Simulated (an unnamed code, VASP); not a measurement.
**C: VASP beside the unnamed code**

The input INCAR:

```
SYSTEM = C
PREC = Accurate
ENCUT = 910
EDIFF = 1E-7
ISMEAR = 0
SIGMA = 0.1
LREAL = .False.
LASPH = .True.
NELM = 120
ALGO = Normal
ISIF = 3
LWAVE = .False.
LCHARG = .False.
GGA = PS
IBRION = 2
NSW = 90
EDIFFG = -0.04
GGA_COMPAT = .False.
NELMIN = 4
```

KPOINTS

```
Automatic mesh
0
Gamma
  6 6 6
  0 0 0
```

POSCAR

```
C
1.0
    1.5254665541      0.8807285256      2.8287948316
   -1.5254665541      0.8807285256      2.8287948316
    0.0000000000     -1.7614570513      2.8287948316
C
2
Direct
    0.2275400000      0.2275400000      0.2275400000
    0.7724600000      0.7724600000      0.7724600000
```

Input for the unnamed code:

```yaml
crystal:
  lattice:
    - [1.5254665541, 0.8807285256, 2.8287948316]
    - [-1.5254665541, 0.8807285256, 2.8287948316]
    - [0.0, -1.7614570513, 2.8287948316]
  atoms:
    - { symbol: C, position: [0.22754, 0.22754, 0.22754] }
    - { symbol: C, position: [0.77246, 0.77246, 0.77246] }
basis:
  ecutwfc: 420
kpoints:
  mp_grid: { grid: [6, 6, 6] }
hamiltonian:
  xc: pbesol
scf:
  occupations: { method: gaussian, width: 0.1 }
  lower_state_search: "off"
output:
  forces: true
  stress: true
  eigenvalues: true
relax:
  adjacent_minimum: "off"
  f_tol: 0.04
  max_steps: 70
  cell: { stress_tol: 0.4 }
```

Alike in both runs: task relaxation of cell and atoms; functional PBEsol; k mesh 6 × 6 × 6; occupations gaussian, width 0.1 eV; no spin polarisation.

|  | VASP | unnamed code |
| --- | --- | --- |
| version | VASP 6.6.1 | unnamed code |
| potentials or method | VASP PAW PBE potentials, release 64 (C_h), cutoff 910 eV | scalar-relativistic, plane waves, PAW |
| valence electrons in the cell | 8 | 8 |

|  | VASP | unnamed code | unnamed code less VASP |
| --- | --- | --- | --- |
| gap on the k mesh at the Fermi level, each at its own relaxed structure (eV) | 4.05 | 0.70 | -3.358 |
| relaxed volume (Å³/atom) | 5.63 | 8.74 | +3.114 |
| relaxed cell length with the largest relative difference (Å) | 2.515 | 3.625 | +1.1099 |

VASP's potentials were made for PBE, not for PBEsol. One of these differences is far larger than is usual between the two programs; its cause wasn't traced.

Noted on VASP's run: the cutoff is short for stress, so the pressure is rough; the volume moved by over 15 %.
